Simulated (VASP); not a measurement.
# Fe (P6_3/mmc) in VASP: a series of runs

Fe is run at these levels: RPBE; tasks: relaxation of cell and atoms, single point.

Program: VASP 6.6.1. These are calculated values, not measurements. Logs are shortened: lines on timing, memory, paths and dates and some standing lists are left out, and cuts for length are marked.

**1. The cell of the first run**

The structure is hexagonal, space group P6_3/mmc (No. 194). Conventional cell: a = 2.554 Å, b = 2.554 Å, c = 4.170 Å, α = 90.00°, β = 90.00°, γ = 120.00°. Within 3.4 Å of Fe (site symmetry -6m2) lie 12 Fe at 2.55 Å.

**2. Relaxation of cell and atoms, RPBE**

Contents of INCAR:

```
SYSTEM = Fe
PREC = Accurate
ENCUT = 600
EDIFF = 1E-6
ISMEAR = -1
SIGMA = 0.1
LREAL = .False.
LASPH = .True.
NELM = 100
ALGO = Normal
ISIF = 3
LWAVE = .False.
LCHARG = .False.
GGA = RP
IBRION = 2
NSW = 80
EDIFFG = -0.01
```

Contents of KPOINTS:

```
Automatic mesh
0
Gamma
  14 14 8
  0 0 0
```

Contents of POSCAR:

```
Fe
1.0
    2.5537576109      0.0000000000      0.0000000000
   -1.2768788055      2.2116189662      0.0000000000
    0.0000000000      0.0000000000      4.1702861787
Fe
2
Direct
    0.3333333333      0.6666666667      0.2500000000
    0.6666666667      0.3333333333      0.7500000000
```

Potentials or basis: VASP PAW PBE potentials, release 64 (Fe).

On the command line:

```console
$ cat potpaw_PBE.64/Fe/POTCAR > POTCAR
$ mpirun -np 1 vasp_std > vasp.out
```

OUTCAR:

```text
SYSTEM = Fe
   PREC = Accurate
   ENCUT = 600
   EDIFF = 1E-6
   ISMEAR = -1
   LREAL = .False.
   LASPH = .True.
   NELM = 100
   ISIF = 3
   GGA = RP
   IBRION = 2
   NSW = 80
   EDIFFG = -0.01

 ion  position               nearest neighbor table
   1  0.333  0.667  0.250-   2 2.55   2 2.55   2 2.55   2 2.55   2 2.55   2 2.55
   2  0.667  0.333  0.750-   1 2.55   1 2.55   1 2.55   1 2.55   1 2.55   1 2.55

  LATTYP: Found a hexagonal cell.
 ALAT       =     2.5537576109
 C/A-ratio  =     1.6330000000

  Lattice vectors:

 A1 = (   2.5537576109,   0.0000000000,   0.0000000000)
 A2 = (  -1.2768788055,   2.2116189662,   0.0000000000)
 A3 = (   0.0000000000,   0.0000000000,   4.1702861787)

Analysis of symmetry for initial positions (statically):
=====================================================================
 Subroutine PRICEL returns:
 Original cell was already a primitive cell.

 Routine SETGRP: Setting up the symmetry group for a
 hexagonal supercell.

 Subroutine GETGRP returns: Found 24 space group operations
 (whereof 12 operations were pure point group operations)
 out of a pool of 24 trial point group operations.

The static configuration has the point symmetry D_3d.
 The point group associated with its full space group is D_6h.

Analysis of symmetry for dynamics (positions and initial velocities):
=====================================================================
 Subroutine PRICEL returns:
 Original cell was already a primitive cell.

 Routine SETGRP: Setting up the symmetry group for a
 hexagonal supercell.

 Subroutine GETGRP returns: Found 24 space group operations
 (whereof 12 operations were pure point group operations)
 out of a pool of 24 trial point group operations.

The dynamic configuration has the point symmetry D_3d.
 The point group associated with its full space group is D_6h.

 Subroutine INISYM returns: Found 24 space group operations
 (whereof 12 operations are pure point group operations),
 and found     1 'primitive' translations

----------------------------------------------------------------------------------------

                                     Primitive cell

  volume of cell :      23.5535

  direct lattice vectors                    reciprocal lattice vectors
[... 99 lines left out ...]
   NUPDOWN=      -1.0000    fix difference up-down
   EMIN   =  10.00;   EMAX   =-10.00  energy-range for DOS
   EFERMI =   0.00;   METHOD = LEGACY
   ISMEAR =    -1;   SIGMA  =   0.10  broadening in eV -4-tet -1-fermi 0-gaus
   EFERMI_NEDOS =   21; number of points for ismear=-14 and -15
   IALGO  =     38    algorithm
   IMIX   =      4    mixing-type and parameters
     AMIX     =   0.40;   BMIX     =  1.00
     AMIX_MAG =   1.60;   BMIX_MAG =  1.00
  volume/ion in A,a.u.               =      11.78        79.47
  Fermi-wavevector in a.u.,A,eV,Ry     =   1.439117  2.719537 28.178465  2.071059
  Thomas-Fermi vector in A             =   2.558009
   LORBIT       =      0    0 simple, 1 ext, 2 COOP (PROOUT), +10 PAW based schemes
   GGA     = RP    functional components
   LHFCALC =     F    Hartree Fock is set to
   AEXX    =    0.0000 exact exchange contribution
   IVDW    =     0    specifies the selected vdW correction
   LEPSILON=     F    determine dielectric tensor
   LRPA    =     F    only Hartree local field effects (RPA)
 conjugate gradient relaxation of ions
 non-spin polarized calculation
  energy-cutoff  :      600.00
  volume of cell :       23.55
 maximum number of plane-waves:       803
   NGX = 11   NGY = 11   NGZ = 17

--------------------------------------- Ionic step        1  -------------------------------------------

 number of electron      15.9999995 magnetization

 Free energy of the ion-electron system (eV)
  ---------------------------------------------------
  ext. energy  EPLUGINS =         0.00000000
  ---------------------------------------------------
  free energy    TOTEN  =       -14.96156875 eV

  energy without entropy =      -14.84601590  energy(sigma->0) =      -14.90379233

------------------------ aborting loop because EDIFF is reached ----------------------------------------

  FORCE on cell =-STRESS in cart. coord.  units (eV):
  Direction    XX          YY          ZZ          XY          YZ          ZX
  --------------------------------------------------------------------------------------
  -------------------------------------------------------------------------------------
  Total       -3.1147173     -3.1147173     -4.5444617      0.0000000      0.0000000      0.0000000
  in kB     -211.8719070   -211.8719070   -309.1271806      0.0000000      0.0000000      0.0000000
  external PRESSURE =    -244.2903316 kB  Pullay stress =       0.0000000 kB
[... 275 lines left out ...]
--------------------------------------- Ionic step        9  -------------------------------------------

 number of electron      16.0000002 magnetization

 Free energy of the ion-electron system (eV)
  ---------------------------------------------------
  ext. energy  EPLUGINS =         0.00000000
  ---------------------------------------------------
  free energy    TOTEN  =       -15.21467642 eV

  energy without entropy =      -15.12385493  energy(sigma->0) =      -15.16926568

 E-fermi :   6.7853     XC(G=0): -13.5855

 val. band max:        6.7852296346   @ k =   0.2857   0.0000   0.2500
 cond. band min:       6.7857900394   @ k =   0.1429   0.1429   0.2500
 fundamental gap:      0.0005604048
 Fermi energy:         6.7853458414

 k-point     1 :       0.0000    0.0000    0.0000
  band No.  band energies     occupation
      1      -1.9998      2.00000
      2       1.9948      2.00000
      3       5.1986      2.00000
      4       5.1986      2.00000
      5       5.3210      2.00000
      6       5.6475      1.99998
      7       5.6475      1.99998
      8       5.9739      1.99940
      9       5.9739      1.99940
     10       7.3142      0.01005
     11       7.4759      0.00200
     12       7.4759      0.00200
[... 331 lines left out ...]
 k-point    24 :       0.3571    0.2857    0.0000
  band No.  band energies     occupation
      1       2.8990      2.00000
      2       3.2725      2.00000
      3       3.3346      2.00000
      4       3.6932      2.00000
      5       4.7736      2.00000
      6       4.9320      2.00000
      7       6.0502      1.99872
      8       7.2952      0.01214
      9       7.4783      0.00196
     10       7.6035      0.00056
     11      11.8241      0.00000
     12      12.9256      0.00000

 [... further k-points ...]
[... 5 lines left out ...]
  --------------------------------------------------------------------------------------
  -------------------------------------------------------------------------------------
  Total        0.0107482      0.0107482      0.0076082     -0.0000000      0.0000000      0.0000000
  in kB        0.8273034      0.8273034      0.5856140     -0.0000000      0.0000000      0.0000000
  external PRESSURE =       0.7467403 kB  Pullay stress =       0.0000000 kB
[... 17 lines left out ...]
  FREE ENERGIE OF THE ION-ELECTRON SYSTEM (eV)
  ---------------------------------------------------
  free  energy   TOTEN  =       -15.2146764212 eV

  energy  without entropy=      -15.1238549315  energy(sigma->0) =      -15.16926568

 reached required accuracy - stopping structural energy minimisation
```

Run time: 94 s. Hardware: 1 thread of Intel Xeon Platinum 8488C (Sapphire Rapids), shared host; peak memory 0.18 GiB.

Results:

```yaml
Free_energy: -15.2147 eV
Relaxed_volume: 10.41 Å³/atom
Relaxed_cell: a = 2.477 Å, b = 2.477 Å, c = 3.916 Å, α = 90.00°, β = 90.00°, γ = 120.00°
Space_group_after_relaxing_to_0.05_Å: P6_3/mmc (No. 194)
Energy_gained_by_relaxing: 126.6 meV/atom
Ionic_steps: 9
Pressure_after_relaxing: 0.1 GPa
Band_gap_on_the_k_mesh: zero (band 8 reaches 7.68 eV, above the bottom of band 9 at 5.90 eV)
```

The path:
```
step  energy change (eV)  largest force (eV/Å)  pressure (GPa)  volume (Å³)
   1              0.0000                0.0000          -24.43        23.55
   2              0.1868                0.0000           56.27        17.94
   3             -0.2485                0.0000           -0.56        20.86
   4             -0.2488                0.0000            0.38        20.79
   5             -0.2488                0.0000            1.05        20.74
   6             -0.2528                0.0000            0.53        20.77
   7             -0.2530                0.0000            0.67        20.77
   8             -0.2529                0.0000           -0.81        20.88
   9             -0.2531                0.0000            0.07        20.82
```

Final structure:
```yaml
crystal:
  lattice:
    - [2.47731, 0.00000, 0.00000]
    - [-1.23865, 2.14541, 0.00000]
    - [0.00000, 0.00000, 3.91645]
  atoms:
    - { symbol: Fe, position: [0.33333, 0.66667, 0.25000] }
    - { symbol: Fe, position: [0.66667, 0.33333, 0.75000] }
```

Caveat: the PAW data sets were made with another functional, which shifts forces and pressure a little; the run has no spin polarisation. Spin polarisation is off, so any magnetic state and its effect on volume and gap are missing.

**3. Single point, RPBE**

This run uses another cell than the first one, of 10.43 Å³/atom, 0.886 times its volume.

Contents of INCAR:

```
SYSTEM = Fe
ALGO = Normal ; EDIFF = 1E-6
ENCUT = 520 ; GGA = RP
ISIF = 2 ; ISMEAR = -1
LASPH = .True. ; LCHARG = .False.
LREAL = .False. ; LWAVE = .False.
NBANDS = 15 ; NELM = 80
PREC = Accurate ; SIGMA = 0.1
```

Contents of KPOINTS:

```
k-points
0
Gamma
  24 24 13
  0 0 0
```

Contents of POSCAR:

```
Fe
1.0
    2.4789035963      0.0000000000      0.0000000000
   -1.2394517982      2.1467934879      0.0000000000
    0.0000000000      0.0000000000      3.9204861124
Fe
2
Direct
    0.3333333333      0.6666666667      0.2500000000
    0.6666666667      0.3333333333      0.7500000000
```

Potentials or basis: VASP PAW PBE potentials, release 64 (Fe).

On the command line:

```console
$ cat potpaw_PBE.64/Fe/POTCAR > POTCAR
$ mpirun -np 1 vasp_std > vasp.out
```

Run time: 61 s. Hardware: 1 thread of Intel Xeon Platinum 8488C (Sapphire Rapids), shared host; peak memory 0.22 GiB.

It converged, with:

```yaml
Free_energy: -15.2146 eV
Pressure: -0.5 GPa
Band_gap_on_the_k_mesh: zero (band 8 reaches 7.66 eV, above the bottom of band 9 at 5.85 eV)
```

Levels at points of the mesh, in eV from the Fermi level:
```csv
k point,band 5,band 6,band 7,band 8,band 9,band 10,band 11,band 12
"(0.00, 0.00, 0.00)",-1.46,-1.14,-1.14,-0.81,-0.81,0.52,0.69,0.69
"(0.50, 0.00, 0.00)",-1.87,-1.47,-1.02,0.79,1.01,1.04,2.60,4.70
```

Caveat: the PAW data sets were made with another functional, which shifts forces and pressure a little; the run has no spin polarisation. Spin polarisation is off, so any magnetic state and its effect on volume and gap are missing.
